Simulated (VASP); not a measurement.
Write the native input for VASP 6.6.1 that does the following.

```
Task                   : single point
Functional             : PBEsol
Potentials or basis    : VASP PAW PBE potentials, release 64 (S, Na_pv, Zr_sv, Ag)
Cutoff                 : 520 eV
k mesh                 : 2 × 3 × 3
Occupations            : gaussian, width 0.1 eV
Spin                   : no spin polarisation
Dipole correction      : no
Further INCAR settings : LREAL = Auto; ALGO = Normal; EDIFF = 1e-06; NBANDS = 67
```

The structure of NaZr2AgS11 lies in POSCAR:

```
NaZr2AgS11
1.0
    9.4843055700     -0.0063202400     -0.0564659600
   -0.8026782400      6.7943189200      0.0827626700
   -2.6404374700     -2.1887803100      6.1887954200
S Na Zr Ag
11 1 2 1
Direct
    0.3569272090      0.7487851278      0.6053243849
    0.6372889594      0.2559220350      0.3937855716
    0.0253338750      0.3398628014      0.3592782436
    1.0027702059      0.6738024705      0.6573954081
    0.4968669323      0.5039182303      0.9894756628
    0.3091773393      0.2237590321      0.5268989971
    0.6870112627      0.7833168679      0.4802421398
    0.1202410334      0.2512656662      0.8556935152
    0.8940398312      0.7309796882      0.1557262636
    0.7146403930      0.2028510262      0.9402793223
    0.2911501633      0.7887248473      0.0624717854
    1.0108860332      0.9983227806     -0.0075616021
    0.2325160735      0.5154153301      0.7439940702
    0.7581974588      0.5113498144      0.2698734662
    0.5051430138      0.9917790673      0.4946684926
```

These files were run (other wordings do the same):

INCAR

```
SYSTEM = NaZr2AgS11
PREC = Accurate ; ENCUT = 520
EDIFF = 1E-6 ; ISMEAR = 0
SIGMA = 0.1 ; LREAL = Auto
LASPH = .True. ; NELM = 100
ALGO = Normal ; ISIF = 2
LWAVE = .False. ; LCHARG = .False.
GGA = PS ; NBANDS = 67
```

KPOINTS

```
Automatic mesh
0
Gamma
  2 3 3
  0 0 0
```

Potentials or basis: VASP PAW PBE potentials, release 64 (S, Na_pv, Zr_sv, Ag).

Command:

```bash
$ cat potpaw_PBE.64/S/POTCAR potpaw_PBE.64/Na_pv/POTCAR potpaw_PBE.64/Zr_sv/POTCAR potpaw_PBE.64/Ag/POTCAR > POTCAR
$ mpirun -np 1 vasp_std > vasp.out
```

Results of the run:

* Pressure: -1.5 GPa
* Largest force: 1.478 eV/Å
* Band gap on the k mesh: zero (bands 54 and 55 overlap by 0.20 eV)

Caveat: the k points lie up to 0.37 Å⁻¹ apart; the PAW data sets were made with another functional, which shifts forces and pressure a little.

Run time: 10 min on 1 thread of Intel(R) Xeon(R) Platinum 8488C (Sapphire Rapids), with other jobs on the host, peak memory 0.58 GiB.
